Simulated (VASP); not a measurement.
Crystal: InGaPdSe2.

```xyz
5
Lattice="3.5706 0.0000 0.0000 0.0000 3.5706 0.0000 0.0000 0.0000 8.8424" Properties=species:S:1:pos:R:3 pbc="T T T"
In    0.0000    0.0000    0.0000
Ga    1.7853    1.7853    0.0000
Pd    1.7853    1.7853    4.4212
Se    0.0000    0.0000    5.8101
Se    0.0000    0.0000    3.0323
```

The cell was generated, and may not be a known phase.

```yaml
Program: VASP 6.6.1
Task: relaxation of cell and atoms
Functional: PBE
Potentials_or_basis: VASP PAW PBE potentials, release 64 (In_d, Ga_d, Pd, Se)
Cutoff: 500 eV
k_mesh: 3 × 3 × 2
Occupations: gaussian, width 0.15 eV
Spin: no spin polarisation
```

At the start: pressure 3.0 GPa; volume 22.55 Å³/atom.

Question: Where does the relaxation end?

Answer: Over 8 steps the energy falls by 67.3 meV/atom and the volume is 23.45 Å³/atom (+4.0 %); space group P4/mmm (No. 123, to 0.1 Å) before and after.

Step by step:
```
step  energy change (eV)  largest force (eV/Å)  pressure (GPa)  volume (Å³)
   1              0.0000                0.0042            3.01       112.73
   2             -0.2321                0.0250           -1.07       119.65
   3             -0.2513                0.0001           -2.05       121.91
   4             -0.3266                0.2636           -0.38       118.46
   5             -0.3266                0.2603           -0.40       118.50
   6             -0.3338                0.1608            0.00       117.41
   7             -0.3355                0.0878            0.29       116.64
   8             -0.3367                0.0002           -0.08       117.26
```

Final structure:
```
In Ga Pd Se
1.0
     3.76671    0.00000    0.00000
     0.00000    3.76671    0.00000
     0.00000    0.00000    8.26475
In Ga Pd Se
1 1 1 2
Direct
  0.00000 0.00000 0.00000
  0.50000 0.50000 0.00000
  0.50000 0.50000 0.50000
  0.00000 0.00000 0.66077
  0.00000 0.00000 0.33923
```

Caveat: the k points lie up to 0.56 Å⁻¹ apart in the final cell, too coarse for converged energies and pressures of a metal; spin-orbit coupling is left out, which moves the levels of the heavy elements.

Timing: the PBE cell relaxation behind this (5 atoms in its input) took 3 min of wall time on one MPI rank of Intel Xeon (Emerald Rapids). The command was `mpirun -np 1 vasp_std > vasp.out`. The host was shared with other jobs.
